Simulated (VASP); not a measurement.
# Ti2P: single point with LDA

Ti2P, a slab with vacuum:

```xyz
3
Lattice="3.3133 0.0000 0.0000 -1.6567 2.8694 0.0000 0.0000 0.0000 18.6286" Properties=species:S:1:pos:R:3 pbc="T T T"
P     0.0000    0.0000    9.3143
Ti    0.0000    1.9129   10.6286
Ti    1.6567    0.9565    8.0000
```

* Program: VASP 6.6.1
* Task: single point
* Functional: LDA
* Potentials or basis: VASP PAW LDA potentials, release 64 (P, Ti_sv)
* Cutoff: 400 eV
* k mesh: 12 × 12 × 1
* Occupations: fermi-dirac, width 0.05 eV
* Spin: no spin polarisation

```
Largest force          : 0.041 eV/Å
Band gap on the k mesh : zero (an odd number of electrons rules out a gap without spin polarisation)
```

Forces on the atoms (eV/Å):
```
P    0.000  0.000  0.000
Ti   0.000  0.000  0.041
Ti   0.000  0.000 -0.041
```

Levels at points of the mesh, in eV from the Fermi level:
| k point | band 12 | band 13 | band 14 | band 15 | band 16 | band 17 | band 18 | band 19 |
| --- | --- | --- | --- | --- | --- | --- | --- | --- |
| (0.00, 0.00, 0.00) | -2.38 | -1.20 | -0.17 | -0.06 | 0.05 | 0.05 | 0.50 | 0.50 |
| (0.50, 0.00, 0.00) | -2.83 | -1.93 | 0.21 | 0.28 | 1.21 | 1.48 | 1.54 | 2.00 |

Run time: 2.4 min on 1 thread of Intel(R) Xeon(R) Processor (Emerald Rapids), with other jobs on the host, peak memory 0.22 GiB.
